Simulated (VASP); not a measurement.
# HfO2: single point with PBE

The system is HfO2.

```
CELL_PARAMETERS angstrom
3.60431 0.00000 0.00000
1.80216 3.12142 0.00000
1.80216 1.04047 2.94291
ATOMIC_POSITIONS crystal
Hf 0.00000 0.00000 0.00000
O 0.25000 0.25000 0.25000
O 0.75000 0.75000 0.75000
```

```json
{
  "Program": "VASP 6.6.1",
  "Task": "single point",
  "Functional": "PBE",
  "Potentials or basis": "VASP PAW PBE potentials, release 64 (Hf_pv, O)",
  "Cutoff": "600 eV",
  "k mesh": "7 × 7 × 7",
  "Occupations": "gaussian, width 0.05 eV",
  "Spin": "no spin polarisation",
  "Dipole correction": "no",
  "Further INCAR settings": "ALGO = Normal; EDIFF = 1e-06; NBANDS = 18"
}
```

| Property | Result |
| --- | --- |
| Pressure | -3.8 GPa |
| Band gap on the k mesh | 3.93 eV (least direct gap 4.11 eV) |

Levels at points of the mesh, in eV from the valence-band top:
```csv
k point,band 8,band 9,band 10,band 11,band 12,band 13,band 14,band 15
"(0.00, 0.00, 0.00)",-5.16,-0.51,-0.51,-0.51,3.93,3.93,5.80,10.31
```

Wall time 21 s on 1 thread of Intel Xeon 8481C, with other jobs on the host, peak memory 0.17 GiB.

Caveat: the cell stands under tension; spin-orbit coupling is left out, which moves the levels of the heavy elements; an odd mesh through Γ misses points on the zone boundary, where band edges can lie.
